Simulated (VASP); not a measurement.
A run of VASP 6.6.1:

File INCAR:

```
PREC     = Accurate       # precision mode
ENCUT    = 520            # plane-wave cutoff, eV
EDIFF    = 1E-6           # SCF threshold, eV
ISMEAR   = 0              # smearing method
SIGMA    = 0.01           # smearing width, eV
LREAL    = False          # projectors in reciprocal space
LASPH    = True           # aspherical terms in the spheres
NELM     = 120            # most SCF steps
ALGO     = Normal         # electronic algorithm
ISIF     = 2              # what is computed and relaxed
LWAVE    = False          # write WAVECAR
LCHARG   = False          # write CHGCAR
LDIPOL   = True         
IDIPOL   = 3            
DIPOL    = 0.5 0.5 0.315
GGA      = PE             # functional
ISYM     = 0            
NBANDS   = 20             # bands
GGA_COMPAT= False        
NELMDL   = -8
```

KPOINTS

```
Automatic mesh
0
Gamma
  6 6 1
```

Contents of POSCAR:

```
SnO2
1.0
    3.1889330004      0.0000000000      0.0000000000
   -1.5944665002      2.7616969893      0.0000000000
    0.0000000000      0.0000000000     28.5336526072
Sn O
1 2
Direct
    0.0000000000      0.0000000000      0.3154170314
    0.3333333333      0.6666666667      0.3501534352
    0.6666666667      0.3333333333      0.2806806276
```

Potentials or basis: VASP PAW PBE potentials, release 64 (Sn_d, O).

The run is started by

```console
$ cat potpaw_PBE.64/Sn_d/POTCAR potpaw_PBE.64/O/POTCAR > POTCAR
$ mpirun -np 1 vasp_std > vasp.out
```

Hardware: 1 thread of Intel(R) Xeon(R) Processor (Emerald Rapids), with other jobs on the host.

**Question.** Estimate the wall time of this run.

**Answer.** Run time: 2.7 min on 1 thread of Intel(R) Xeon(R) Processor (Emerald Rapids), on a shared host, peak memory 0.39 GiB. Counts: scf iterations 25, k points 20.
